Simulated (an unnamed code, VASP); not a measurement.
**Two plane-wave programs on Na16B**

```
CELL_PARAMETERS angstrom
8.46000 0.00000 0.00000
0.00000 8.46000 0.00000
0.00000 0.00000 8.46000
ATOMIC_POSITIONS crystal
Na 0.99980 0.04362 0.02075
Na 0.49976 0.03768 0.97384
Na 0.99979 0.45565 0.02068
Na 0.99977 0.95437 0.42499
Na 0.28763 0.24966 0.27506
Na 0.49977 0.46191 0.97407
Na 0.49978 0.97317 0.54018
Na 0.71193 0.24965 0.27502
Na 0.99976 0.54513 0.42487
Na 0.29503 0.74996 0.22866
Na 0.22302 0.24978 0.70946
Na 0.49979 0.52632 0.54000
Na 0.70457 0.74997 0.22869
Na 0.77653 0.24977 0.70949
Na 0.20526 0.74970 0.82429
Na 0.79432 0.74970 0.82430
B 0.99977 0.75001 0.12569
```

Alike in both runs: functional PBE; k mesh 2 × 2 × 2; occupations gaussian, width 0.05 eV; no spin polarisation.

The unnamed code relaxed the structure, and its values are those at the end. VASP's run is a single point on that final structure, the one shown.

|  | VASP | unnamed code |
| --- | --- | --- |
| version | VASP 6.6.1 | unnamed code |
| potentials or method | VASP PAW PBE potentials, release 64 (Na_pv, B) | scalar-relativistic, plane waves, PAW |
| plane-wave cutoff (eV) | 520 | 420 |
| valence electrons in the cell | 115 | 147 |

|  | VASP | unnamed code | unnamed code less VASP |
| --- | --- | --- | --- |
| rms of the force components (eV/Å) | 0.004 | 0.003 | -0.0006 |

VASP's potentials hold 115 valence electrons a cell and the unnamed code's 147, so a difference there can come from the potentials and not from the codes.

The k mesh is coarse, so the values compare programs but aren't converged.

Run times:

|  | unnamed code | VASP |
| --- | --- | --- |
| wall time | 32 s | not given |
| run on | 4 threads | 1 core |
| processor | Intel Xeon Platinum 8581C (Emerald Rapids) | Intel Xeon Platinum 8488C (Sapphire Rapids) |
| launch command | `dft run input.yaml --threads 4 --pin off --max-ram 10240MiB --backend cpu --events-out ev --progress --plain --runs-dir out` | `mpirun -np 1 vasp_std > vasp.out` |

Each time is that of a single run on a host shared with other jobs, which can slow it. The unnamed code's time covers its whole relaxation, of 11 steps. The unnamed code was a development build. These times show the scale of the cost.
